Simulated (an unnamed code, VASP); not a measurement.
**Two plane-wave programs on TiAl3Ni2**

```
CELL_PARAMETERS angstrom
2.88002 0.00000 0.00000
0.00000 2.88002 0.00000
0.00000 0.00000 9.74127
ATOMIC_POSITIONS crystal
Ti 0.50000 0.50000 0.00000
Al 0.00000 0.00000 0.79813
Al 0.00000 0.00000 0.20187
Al 0.00000 0.00000 0.50000
Ni 0.50000 0.50000 0.35144
Ni 0.50000 0.50000 0.64856
```

Alike in both runs: functional PBE; k mesh 14 × 14 × 4; occupations gaussian, width 0.1 eV; no spin polarisation.

The unnamed code relaxed the structure, and its values are those at the end. VASP's run is a single point on that final structure, the one shown.

|  | VASP | unnamed code |
| --- | --- | --- |
| version | VASP 6.6.1 | unnamed code |
| potentials or method | VASP PAW PBE potentials, release 64 (Ti_sv, Al, Ni) | scalar-relativistic, plane waves, PAW |
| plane-wave cutoff (eV) | 600 | 420 |
| valence electrons in the cell | 41 | 57 |

```csv
,VASP,unnamed code,unnamed code less VASP
gap on the k mesh at the Fermi level (eV),none,none,-
pressure (GPa),0.0,0.0,+0.02
```

A gap of «none» marks a metal or a gap that the smearing closes. VASP's potentials hold 41 valence electrons a cell and the unnamed code's 57, so a difference there can come from the potentials and not from the codes.

Cost of the runs:

|  | unnamed code | VASP |
| --- | --- | --- |
| wall time | 101 s | not given |
| run on | 1 thread | 1 core |
| processor | Intel Xeon Platinum 8259CL (Skylake/Cascade Lake) | virtual AMD Turin |
| launch command | `dft run input.yaml --threads 1 --pin off --max-ram 2560MiB --backend cpu --events-out ev --progress --plain --runs-dir out` | `mpirun -np 1 vasp_std > vasp.out` |

Each time is that of a single run on a host shared with other jobs, which can slow it. The unnamed code's time covers its whole relaxation, of 6 steps. The unnamed code was a development build. These times show the scale of the cost.
